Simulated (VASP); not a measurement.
Input of a VASP 6.6.1 run:

The input INCAR:

```
PREC = Accurate
ENCUT = 600
EDIFF = 1E-6
ISMEAR = 0
SIGMA = 0.2
LREAL = F
LASPH = T
NELM = 120
ALGO = Normal
ISIF = 2
LWAVE = F
LCHARG = F
GGA = PE
NBANDS = 39
GGA_COMPAT = F
```

File KPOINTS:

```
Automatic mesh
0
Gamma
  5 5 3
```

Contents of POSCAR:

```
Ta5N
1.0
    5.1729892263     -0.0000000036      0.0000000000
   -2.5864946101      4.4799400853      0.0000000000
    0.0000000000      0.0000000000      5.1036008001
Ta N
5 1
Direct
    0.5000000000      0.0000000000      0.2100523447
    0.0000000000      0.5000000000      0.2100523447
    0.5000000000      0.5000000000      0.2100523447
    0.3333333333      0.6666666667      0.7100477207
    0.6666666667      0.3333333333      0.7100477207
    0.0000000000      0.0000000000      0.2100810545
```

Potentials or basis: VASP PAW PBE potentials, release 64 (Ta_pv, N).

The run is started by

```sh
$ cat potpaw_PBE.64/Ta_pv/POTCAR potpaw_PBE.64/N/POTCAR > POTCAR
$ mpirun -np 1 vasp_std > vasp.out
```

**Question.** Predict the band gap on the k mesh.

**Answer.** Zero (bands 30 and 31 overlap by 0.44 eV).

**Question.** Predict the pressure.

**Answer.** 0.3 GPa.

Stress tensor (GPa, compression positive):
```
0.42 0.00 0.00
0.00 0.42 0.00
0.00 0.00 0.05
```

Caveat: the k points lie up to 0.41 Å⁻¹ apart; spin-orbit coupling is left out, which moves the levels of the heavy elements.

Time and hardware: the PBE single point behind this (6 atoms in its input) took 2.1 min (wall time) on one MPI rank of Intel Xeon (Emerald Rapids). The host was shared, so the time is rough.
